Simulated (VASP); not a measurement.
The system is TaAs.

```
Ta As
1.0
    -1.72181    1.72181    5.86794
     1.72181   -1.72181    5.86794
     1.72181    1.72181   -5.86794
Ta As
2 2
Direct
  0.49997 0.49997 0.00000
  0.24997 0.74997 0.50000
  0.08263 0.08263 0.00000
  0.83263 0.33263 0.50000
```

Base run:

| Property | Result |
| --- | --- |
| Program | VASP 6.6.1 |
| Functional | LDA |
| Potentials or basis | VASP PAW LDA potentials, release 64 (Ta_pv, As) |
| Cutoff | 520 eV |
| k mesh | 11 × 11 × 11 |
| Occupations | fermi-dirac, width 0.05 eV |
| Spin | no spin polarisation |
| Hubbard terms | Ta d U = 2.0 eV |

Its results: band gap on the k mesh zero (bands 16 and 17 overlap by 0.01 eV); pressure -3.5 GPa; largest force 0.021 eV/Å.

The run is repeated on the same cell with these changes: hubbard terms from Ta d U = 2.0 eV to Ta d U = 5.0 eV. What comes out?

Band gap on the k mesh zero (filled and empty bands touch); pressure 1.4 GPa; largest force 0.022 eV/Å.

Caveats: spin-orbit coupling is left out, which moves the levels of the heavy elements; U without spin polarisation on a metal has little footing; the U is typed as a test and isn't derived for this compound; the cell stands under tension (at least some runs).

Time and hardware: of two timed runs behind this (LDA+U single point; inputs of 4 atoms), the shorter took 4.2 min of wall time and the longer 14 min, on one MPI rank of Intel Xeon 8259CL or Intel Xeon Platinum 8488C (Sapphire Rapids). Launch command: `mpirun -np 1 vasp_std > vasp.out`. The hosts were shared, so the times are rough.
